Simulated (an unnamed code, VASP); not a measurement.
**C in VASP and in the unnamed code**

The input INCAR:

```
SYSTEM = C
PREC = Accurate
ENCUT = 520
EDIFF = 1E-6
ISMEAR = 0
SIGMA = 0.03
LREAL = .False.
LASPH = .True.
NELM = 120
ALGO = Normal
ISIF = 2
LWAVE = .False.
LCHARG = .False.
LDIPOL = .True.
IDIPOL = 3
DIPOL = 0.5 0.5 0.500
GGA = PE
NBANDS = 21
GGA_COMPAT = .False.
NELMDL = -8
```

Contents of KPOINTS:

```
regular mesh
0
Gamma
  12 12 1
  0 0 0
```

The input POSCAR:

```
C
1.0
    2.5254914409      0.0000000290      0.0000000000
   -1.2627457456      2.1871397304      0.0000000000
    0.0000000000      0.0000000000     30.3575286402
C
6
Direct
    1.0000000000      0.0000000000      0.3623483364
    0.6666666667      0.3333333333      0.3623587400
    0.6666666667      0.3333333333      0.4999962364
    0.3333333333      0.6666666667      0.5000096680
    0.3333333333      0.6666666667      0.6376407150
    0.0000000000      0.0000000000      0.6376516636
```

Input for the unnamed code:

```yaml
crystal:
  lattice:
    - [2.5254914409, 2.9e-08, 0.0]
    - [-1.2627457456, 2.1871397304, 0.0]
    - [0.0, 0.0, 30.3575286402]
  atoms:
    - { symbol: C, position: [1.0, 0.0, 0.3623483364] }
    - { symbol: C, position: [0.6666666667, 0.3333333333, 0.36235874] }
    - { symbol: C, position: [0.6666666667, 0.3333333333, 0.4999962364] }
    - { symbol: C, position: [0.3333333333, 0.6666666667, 0.500009668] }
    - { symbol: C, position: [0.3333333333, 0.6666666667, 0.637640715] }
    - { symbol: C, position: [0.0, 0.0, 0.6376516636] }
basis:
  ecutwfc: 420
kpoints:
  mp_grid: { grid: [12, 12, 1] }
hamiltonian:
  xc: pbe
scf:
  occupations: { method: gaussian, width: 0.03 }
  n_extra_bands: 8
  max_iter: 160
output:
  forces: true
  eigenvalues: true
  write_density: true
  write_potential: true
  elf: true
  volumetric_format: npy
efield:
  axis: 3
  dipole_correction: true
```

Alike in both runs: task single point; functional PBE; k mesh 12 × 12 × 1; occupations gaussian, width 0.03 eV; no spin polarisation.

|  | VASP | unnamed code |
| --- | --- | --- |
| version | VASP 6.6.1 | unnamed code |
| potentials or method | VASP PAW PBE potentials, release 64 (C) | scalar-relativistic, plane waves, PAW |
| plane-wave cutoff (eV) | 520 | 420 |
| valence electrons in the cell | 24 | 24 |

```tsv
	VASP	unnamed code	unnamed code less VASP
least direct gap on the mesh (eV)	0.02	0.00	-0.021
```

With one functional, cell and mesh, what is left measures potentials, basis and numerics. The unnamed code's warnings: xc potential rough in thin density.

Time and hardware:

|  | VASP | unnamed code |
| --- | --- | --- |
| wall time | not given | 5 s |
| run on | 1 core | 2 threads |
| processor | Intel Xeon 8259CL | Arm Neoverse V2 |
| launch command | `mpirun -np 1 vasp_std > vasp.out` | `dft run input.yaml --threads 2 --pin off --max-ram 5120MiB --backend cpu --events-out ev --progress --plain --runs-dir out` |

Each time is that of a single run on a host shared with other jobs, which can slow it. A run may also have computed things that aren't shown. The unnamed code was a development build.
